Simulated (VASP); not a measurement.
LaAl3Au:

```
CELL_PARAMETERS angstrom
-2.18145 2.18145 5.46097
2.18145 -2.18145 5.46097
2.18145 2.18145 -5.46097
ATOMIC_POSITIONS crystal
Au 0.62802 0.62802 0.00000
La 0.98908 0.98908 0.00000
Al 0.75027 0.25027 0.50000
Al 0.25027 0.75027 0.50000
Al 0.39835 0.39835 0.00000
```

```yaml
Program: VASP 6.6.1
Task: relaxation of cell and atoms
Functional: PBEsol
Potentials_or_basis: VASP PAW PBE potentials, release 64 (Au, La, Al)
Cutoff: 600 eV
k_mesh: 9 × 9 × 9
Occupations: fermi-dirac, width 0.05 eV
Spin: no spin polarisation
```

At the start: pressure -1.6 GPa; volume 20.79 Å³/atom.

**Question.** Where does the relaxation end?

**Answer.** Over 8 steps the energy falls by 2.0 meV/atom and the volume is 20.43 Å³/atom (-1.7 %); space group I4mm (No. 107, to 0.1 Å) before and after.

The path:
```tsv
step	energy change (eV)	largest force (eV/Å)	pressure (GPa)	volume (Å³)
1	0.0000	0.1029	-1.57	103.95
2	-0.0051	0.0288	1.23	100.91
3	-0.0097	0.0312	0.04	102.12
4	-0.0097	0.0312	0.01	102.16
5	-0.0099	0.0219	-0.02	102.19
6	-0.0099	0.0277	-0.03	102.21
7	-0.0100	0.0126	0.01	102.17
8	-0.0100	0.0097	0.04	102.15
```

Final structure:
```xyz
5
Lattice="-2.1725 2.1725 5.4107 2.1725 -2.1725 5.4107 2.1725 2.1725 -5.4107" Properties=species:S:1:pos:R:3 pbc="T T T"
Au    0.0000    0.0000    6.7957
La    0.0000    0.0000   10.7081
Al    0.0000    2.1725    2.7041
Al    2.1725    0.0000    2.7041
Al    0.0000    0.0000    4.3146
```

Caveat: the PAW data sets were made with another functional, which shifts forces and pressure a little.

Timing: the PBEsol cell relaxation behind this (5 atoms in its input) needed 52 min on one MPI rank of virtual AMD Turin. Command: `mpirun -np 1 vasp_std > vasp.out`. The host was shared with other jobs, which can slow a run.
